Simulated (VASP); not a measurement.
# Hf7SiO15 (a cell with a defect) in VASP: settings compared

Aim: see how the results for Hf7SiO15 (a cell with a defect) move with the level of theory and the settings. Levels: LDA, PBE. Tasks: single point.

Program: VASP 6.6.1. These are calculated values, not measurements. Logs are shortened: lines on timing, memory, paths and dates and some standing lists are left out, and cuts for length are marked.

## (1) The cell of the first run

The cell holds a defect, 23 atoms: a = 7.471 Å, b = 6.784 Å, c = 7.336 Å, α = 63.75°, β = 65.72°, γ = 61.72°.

## (2) Single point, LDA

File INCAR:

```
  PREC = Accurate
  ENCUT = 520
  EDIFF = 1E-6
  ISMEAR = -1
  SIGMA = 0.01
  LREAL = F
  LASPH = T
  NELM = 120
  ALGO = Normal
  ISIF = 2
  LWAVE = F
  LCHARG = F
  NBANDS = 99
  GGA_COMPAT = F
```

File KPOINTS:

```
Automatic mesh
0
Gamma
  1 1 1
  0.25 0.25 0.25
```

File POSCAR:

```
Hf7SiO15
1.0
   -0.8929106200      5.2124939800      5.2775973300
    4.2687115500      0.0000000000      5.2725637200
    5.1616221700      5.2124939800     -0.0050336100
Hf Si O
7 1 15
Direct
    0.4328439600      0.2767143800      0.0222741400
    0.9449055100      0.7643249800      0.5129858900
    0.0086350200      0.7850528900      0.9442221800
    0.5084881800      0.2932654100      0.4359183800
    0.0659540600      0.2137276100      0.4914172100
    0.5405570600      0.7434884300      1.0003815100
    0.9775564900      0.2299669000      0.0522440800
    0.5597370700      0.6469466200      0.5390743300
    0.1118984100      0.8537078300      0.6162531600
    0.6380417700      0.3502905100      0.1144475900
    0.0839194300      0.4231773700      0.1297122900
    0.8160133600      0.5249573200      0.5269873400
    0.3397180000      0.6545254200      0.9490544800
    0.8489353300      0.1553699600      0.4063251200
    0.3824814900      0.1340660300      0.3488023600
    0.8665039700      0.6022441300      0.8551593400
    0.2982946900      0.0490597100      0.0355415800
    0.0442241000      0.1328111600      0.8001033100
    0.5441437400      0.6350387800      0.3133812800
    0.1973217000      0.4848260100      0.4728349100
    0.6894789800      0.9817612500      0.9558278900
    0.4799997800      0.4086395600      0.6865693500
    0.9472612300      0.8904021400      0.1981341600
```

Potentials or basis: VASP PAW LDA potentials, release 64 (Hf_pv, Si, O).

The run is started by

```
> cat potpaw_LDA.64/Hf_pv/POTCAR potpaw_LDA.64/Si/POTCAR potpaw_LDA.64/O/POTCAR > POTCAR
> mpirun -np 1 vasp_std > vasp.out
```

OUTCAR:

```text
PREC = Accurate
   ENCUT = 520
   EDIFF = 1E-6
   ISMEAR = -1
   LREAL = F
   LASPH = T
   NELM = 120
   ISIF = 2

 ion  position               nearest neighbor table
   1  0.433  0.277  0.022-  15 2.09  21 2.09  22 2.15  17 2.16  13 2.18  10 2.22  11 2.23   4 3.36
                             8 3.37   6 3.38   5 3.40   3 3.41   7 3.47   6 3.54
   2  0.945  0.764  0.513-  20 1.97  23 2.07   9 2.10  16 2.19  12 2.20  14 2.23   8 3.25   3 3.46
                             5 3.46   7 3.47   5 3.49   4 3.53   6 3.61
   3  0.009  0.785  0.944-  23 2.09  21 2.10   9 2.10  11 2.14  13 2.21  18 2.22  16 2.37   7 3.33
                             5 3.34   1 3.41   2 3.46   6 3.48   7 3.59
   4  0.508  0.293  0.436-  20 2.02  10 2.08  15 2.13  19 2.19  22 2.20  14 2.21   8 3.03   6 3.32
                             1 3.36   5 3.43   7 3.45   2 3.53
   5  0.066  0.214  0.491-  18 2.03  15 2.06  12 2.09   9 2.10  14 2.20  11 2.37  20 2.40   3 3.34
                             1 3.40   4 3.43   2 3.46   7 3.49   2 3.49
   6  0.541  0.743  0.000-  17 2.04  13 2.07  19 2.09  16 2.13  21 2.21  10 2.24   4 3.32   1 3.38
                             7 3.47   3 3.48   1 3.54   2 3.61
   7  0.978  0.230  0.052-  18 2.03  17 2.09  23 2.15  11 2.17  10 2.17  16 2.22  14 2.27   3 3.33
                             4 3.45   6 3.47   1 3.47   2 3.47   5 3.49   3 3.59
   8  0.560  0.647  0.539-  12 1.67  22 1.72  19 1.75   4 3.03   2 3.25   1 3.37
   9  0.112  0.854  0.616-   2 2.10   5 2.10   3 2.10
  10  0.638  0.350  0.114-   4 2.08   7 2.17   1 2.22   6 2.24
  11  0.084  0.423  0.130-   3 2.14   7 2.17   1 2.23   5 2.37
  12  0.816  0.525  0.527-   8 1.67   5 2.09   2 2.20
  13  0.340  0.655  0.949-   6 2.07   1 2.18   3 2.21
  14  0.849  0.155  0.406-   5 2.20   4 2.21   2 2.23   7 2.27
  15  0.382  0.134  0.349-   5 2.06   1 2.09   4 2.13
  16  0.867  0.602  0.855-   6 2.13   2 2.19   7 2.22   3 2.37
  17  0.298  0.049  0.036-   6 2.04   7 2.09   1 2.16
  18  0.044  0.133  0.800-   7 2.03   5 2.03   3 2.22
  19  0.544  0.635  0.313-   8 1.75   6 2.09   4 2.19
  20  0.197  0.485  0.473-   2 1.97   4 2.02   5 2.40
  21  0.689  0.982  0.956-   1 2.09   3 2.10   6 2.21
  22  0.480  0.409  0.687-   8 1.72   1 2.15   4 2.20
  23  0.947  0.890  0.198-   2 2.07   3 2.09   7 2.15

  LATTYP: Found a base centered monoclinic cell.
 ALAT       =    10.3232492488
 B/A-ratio  =     1.0098552993
 C/A-ratio  =     0.6571515129
 COS(beta)  =    -0.6284796796

  Lattice vectors:

 A1 = (  -5.1616221700,   5.2124939800,   0.0050336100)
 A2 = (  -5.1616221700,  -5.2124939800,   0.0050336100)
 A3 = (   4.2687115500,   0.0000000000,   5.2725637200)

Analysis of symmetry for initial positions (statically):
=====================================================================
 Subroutine PRICEL returns:
 Original cell was already a primitive cell.

 Routine SETGRP: Setting up the symmetry group for a
 base centered monoclinic supercell.

 Subroutine GETGRP returns: Found  1 space group operations
 (whereof  1 operations were pure point group operations)
 out of a pool of  4 trial point group operations.

The static configuration has the point symmetry C_1 .

Analysis of symmetry for dynamics (positions and initial velocities):
=====================================================================
 Subroutine PRICEL returns:
 Original cell was already a primitive cell.

 Routine SETGRP: Setting up the symmetry group for a
 base centered monoclinic supercell.

 Subroutine GETGRP returns: Found  1 space group operations
 (whereof  1 operations were pure point group operations)
 out of a pool of  4 trial point group operations.

The dynamic configuration has the point symmetry C_1 .

 Subroutine INISYM returns: Found  1 space group operations
 (whereof  1 operations are pure point group operations),
 and found     1 'primitive' translations

----------------------------------------------------------------------------------------

                                     Primitive cell

  volume of cell :     283.9399

  direct lattice vectors                    reciprocal lattice vectors
    -0.892910620  5.212493980  5.277597330    -0.096792351  0.095923372  0.078363895
     4.268711550  0.000000000  5.272563720     0.096977163 -0.095923372  0.111147536
     5.161622170  5.212493980 -0.005033610     0.096792351  0.095923372 -0.078363895

  length of vectors
     7.471306207  6.783938862  7.335697803     0.157197177  0.175953511  0.157197177

  position of ions in fractional coordinates (direct lattice)
     0.432843960  0.276714380  0.022274140
     0.944905510  0.764324980  0.512985890
     0.008635020  0.785052890  0.944222180
     0.508488180  0.293265410  0.435918380
     0.065954060  0.213727610  0.491417210
     0.540557060  0.743488430  0.000381510
[... 15 lines left out ...]
     0.479999780  0.408639560  0.686569350
     0.947261230  0.890402140  0.198134160

  ion indices of the primitive-cell ions
   primitive index   ion index
                 1           1
                 2           2
                 3           3
                 4           4
                 5           5
                 6           6
[... 15 lines left out ...]
                22          22
                23          23

----------------------------------------------------------------------------------------

 KPOINTS: Automatic mesh

Automatic generation of k-mesh.
 Grid dimensions read from file:
 generate k-points for:    1    1    1

 Generating k-lattice:

  Cartesian coordinates                     Fractional coordinates (reciprocal lattice)
    -0.096792351  0.095923372  0.078363895     1.000000000  0.000000000  0.000000000
     0.096977163 -0.095923372  0.111147536     0.000000000  1.000000000 -0.000000000
     0.096792351  0.095923372 -0.078363895     0.000000000 -0.000000000  1.000000000

  Length of vectors
     0.157197177  0.175953511  0.157197177

  Shift w.r.t. Gamma in fractional coordinates (k-lattice)
     0.250000000  0.250000000  0.250000000

 Subroutine IBZKPT returns following result:
 ===========================================

 Found      2 irreducible k-points:

 Following reciprocal coordinates:
            Coordinates               Weight
  0.250000  0.250000  0.250000      2.000000
 -0.000000 -0.250000 -0.000000      2.000000
   k-points           NKPTS =      2   k-points in BZ     NKDIM =      2   number of bands    NBANDS=     99
   number of dos      NEDOS =    301   number of ions     NIONS =     23
   total plane-waves  NPLWV = 156800
   dimension x,y,z NGX =    56 NGY =   50 NGZ =   56
   dimension x,y,z NGXF=   112 NGYF=  100 NGZF=  112
   ions per type =               7   1  15
   NGX,Y,Z   is equivalent  to a cutoff of  12.46, 12.25, 12.69 a.u.
   NGXF,Y,Z  is equivalent  to a cutoff of  24.92, 24.51, 25.38 a.u.
 SYSTEM =  unknown system
   PREC   = accura    normal or accurate (medium, high low for compatibility)
   ISTART =      0    job   : 0-new  1-cont  2-samecut
   ICHARG =      2    charge: 1-file 2-atom 10-const
   ISPIN  =      1    spin polarized calculation?
   LNONCOLLINEAR =      F non collinear calculations
   LSORBIT =      F    spin-orbit coupling
   LASPH  =      T    aspherical Exc in radial PAW
   ENCUT  =  520.0 eV  38.22 Ry    6.18 a.u.  13.89 12.61 13.64*2*pi/ulx,y,z
   NELM   =    120;   NELMIN=  2; NELMDL= -5     # of ELM steps
   EDIFF  = 0.1E-05   stopping-criterion for ELM
   LREAL  =      F    real-space projection
   EDIFFG = 0.1E-04   stopping-criterion for IOM
   NSW    =      0    number of steps for IOM
   IBRION =     -1    ionic relax: 0-MD 1-quasi-New 2-CG
   NFREE  =      0    steps in history (QN), initial steepest desc. (CG)
   ISIF   =      2    stress and relaxation
   ISYM   =      2    0-nonsym 1-usesym 2-fastsym
   POTIM  = 0.5000    time-step for ionic-motion
   TEBEG  =    0.0;   TEEND  =   0.0 temperature during run
   PSTRESS=    0.0 pullay stress
   NELECT =     164.0000    total number of electrons
   NUPDOWN=      -1.0000    fix difference up-down
   EMIN   =  10.00;   EMAX   =-10.00  energy-range for DOS
   EFERMI =   0.00;   METHOD = LEGACY
   ISMEAR =    -1;   SIGMA  =   0.01  broadening in eV -4-tet -1-fermi 0-gaus
   EFERMI_NEDOS =   21; number of points for ismear=-14 and -15
   IALGO  =     38    algorithm
   IMIX   =      4    mixing-type and parameters
     AMIX     =   0.40;   BMIX     =  1.00
     AMIX_MAG =   1.60;   BMIX_MAG =  1.00
  volume/ion in A,a.u.               =      12.35        83.31
  Fermi-wavevector in a.u.,A,eV,Ry     =   1.363371  2.576397 25.290237  1.858780
  Thomas-Fermi vector in A             =   2.489780
   LORBIT       =      0    0 simple, 1 ext, 2 COOP (PROOUT), +10 PAW based schemes
   GGA     = CA    functional components
   LHFCALC =     F    Hartree Fock is set to
   AEXX    =    0.0000 exact exchange contribution
   IVDW    =     0    specifies the selected vdW correction
   LEPSILON=     F    determine dielectric tensor
   LRPA    =     F    only Hartree local field effects (RPA)
 non-spin polarized calculation
  energy-cutoff  :      520.00
  volume of cell :      283.94
 maximum number of plane-waves:      7636
 NGX is ok and might be reduce to    56
   NGX = 27   NGY = 25   NGZ = 27

 number of electron     163.9999993 magnetization

 Free energy of the ion-electron system (eV)
  ---------------------------------------------------
  ext. energy  EPLUGINS =         0.00000000
  ---------------------------------------------------
  free energy    TOTEN  =      -243.13540221 eV

  energy without entropy =     -243.13540221  energy(sigma->0) =     -243.13540221

 E-fermi :   4.3883     XC(G=0): -11.4654

 val. band max:        4.1161232924   @ k =   0.2500   0.2500   0.2500
 cond. band min:       5.5623548751   @ k =   0.2500   0.2500   0.2500
 fundamental gap:      1.4462315827
 Fermi energy:         4.3882870078

 k-point     1 :       0.2500    0.2500    0.2500
  band No.  band energies     occupation
      1     -27.2477      2.00000
      2     -27.1618      2.00000
      3     -27.1190      2.00000
      4     -26.9058      2.00000
      5     -26.8928      2.00000
      6     -26.8460      2.00000
[... 86 lines left out ...]
     93       8.0326      0.00000
     94       8.1351      0.00000

 k-point     2 :      -0.0000   -0.2500   -0.0000
  band No.  band energies     occupation
      1     -27.2466      2.00000
      2     -27.1555      2.00000
      3     -27.1314      2.00000
      4     -26.9119      2.00000
      5     -26.8780      2.00000
      6     -26.8474      2.00000
[... 86 lines left out ...]
     93       8.0705      0.00000
     94       8.1494      0.00000
 [bands above 94 left out]

------------------------ aborting loop because EDIFF is reached ----------------------------------------

  FORCE on cell =-STRESS in cart. coord.  units (eV):
  Direction    XX          YY          ZZ          XY          YZ          ZX
  --------------------------------------------------------------------------------------
  -------------------------------------------------------------------------------------
  Total      -22.4795027    -22.2282027    -27.7873080     -4.5749642     -4.3183866     -5.4133136
  in kB     -126.8442891   -125.4262874   -156.7944530    -25.8149874    -24.3672064    -30.5455119
  external PRESSURE =    -136.3550098 kB  Pullay stress =       0.0000000 kB

 VOLUME and BASIS-vectors are now :
 -----------------------------------------------------------------------------
  energy-cutoff  :      520.00
  volume of cell :      283.94
      direct lattice vectors                 reciprocal lattice vectors
    -0.892910620  5.212493980  5.277597330    -0.096792351  0.095923372  0.078363895
     4.268711550  0.000000000  5.272563720     0.096977163 -0.095923372  0.111147536
     5.161622170  5.212493980 -0.005033610     0.096792351  0.095923372 -0.078363895

 POSITION                                       TOTAL-FORCE (eV/Angst)
 -----------------------------------------------------------------------------------
      0.90969      2.37230      3.74326         0.028796      0.033307     -0.004478
      5.06681      7.59925      9.01420        -0.416128      0.263250      0.218000
      8.21717      4.96676      4.18006         0.091601     -0.023030      0.179071
      3.04788      4.92271      4.22766        -0.011194     -0.630374      0.458965
      3.38996      2.90529      1.47250         0.057403      0.157327      0.036696
      2.69304      2.81964      6.77293         0.150293      0.489182     -0.204371
[... 15 lines left out ...]
      4.85958      6.08073      4.68437        -0.092514      0.010239     -0.095501
      3.97774      5.97037      9.69297        -0.071304      0.101905      0.110079
 -----------------------------------------------------------------------------------
    total drift:                                0.000004     -0.000809      0.000590

  FREE ENERGIE OF THE ION-ELECTRON SYSTEM (eV)
  ---------------------------------------------------
  free  energy   TOTEN  =      -243.1354022112 eV

  energy  without entropy=     -243.1354022112  energy(sigma->0) =     -243.13540221
```

It took 71 s on 1 thread of Intel Xeon (Emerald Rapids), shared host; peak memory 0.33 GiB.

What came out:

```yaml
Free_energy: -243.1354 eV
Pressure: -13.6 GPa
Largest_force: 0.780 eV/Å
Band_gap_on_the_k_mesh: 1.45 eV
```

Forces on the atoms (eV/Å):
```
Hf   0.029  0.033 -0.004
Hf  -0.416  0.263  0.218
Hf   0.092 -0.023  0.179
Hf  -0.011 -0.630  0.459
Hf   0.057  0.157  0.037
Hf   0.150  0.489 -0.204
Hf  -0.016  0.010 -0.202
Si  -0.296  0.160 -0.173
O    0.428 -0.221 -0.177
O    0.198  0.018  0.000
O   -0.242 -0.007  0.082
O   -0.143  0.203  0.129
O   -0.002  0.163 -0.156
O   -0.183  0.004  0.033
O    0.394 -0.358  0.137
O    0.144 -0.034  0.027
O    0.035  0.067  0.166
O    0.034 -0.103 -0.179
O   -0.218 -0.261 -0.155
O    0.039 -0.022 -0.045
O    0.090 -0.020 -0.185
O   -0.093  0.010 -0.096
O   -0.071  0.102  0.110
```

Levels at points of the mesh, in eV from the valence-band top:
| k point | band 80 | band 81 | band 82 | band 83 | band 84 | band 85 |
| --- | --- | --- | --- | --- | --- | --- |
| (0.25, 0.25, 0.25) | -2.06 | -1.87 | 0.00 | 1.45 | 2.48 | 2.69 |

Caveat: the k points lie up to 0.55 Å⁻¹ apart; spin-orbit coupling is left out, which moves the levels of the heavy elements.

(Continued in part 2 of 2.)
